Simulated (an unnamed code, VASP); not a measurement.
**Pt: VASP beside the unnamed code**

```
Pt
1.0
     0.00000    2.89803    2.89803
     2.89803    0.00000    2.89803
     2.89803    2.89803    0.00000
Pt
2
Direct
  0.12500 0.12500 0.12500
  0.87500 0.87500 0.87500
```

Alike in both runs: task single point; functional LDA; k mesh 11 × 11 × 11; occupations fermi-dirac, width 0.1 eV; no spin polarisation.

|  | VASP | unnamed code |
| --- | --- | --- |
| version | VASP 6.6.1 | unnamed code |
| potentials or method | VASP PAW LDA potentials, release 64 (Pt), cutoff 520 eV | plane waves (420 eV) with PAW, scalar-relativistic |
| valence electrons in the cell | 20 | 36 |

```tsv
	VASP	unnamed code	unnamed code less VASP
pressure (GPa)	-9.1	-9.2	-0.15
```

LDA's correlation is that of Perdew and Zunger in VASP and of Perdew and Wang (1992) in the unnamed code. VASP's potentials hold 20 valence electrons a cell and the unnamed code's 36, so a difference there can come from the potentials and not from the codes.

Neither program's run includes spin-orbit coupling.
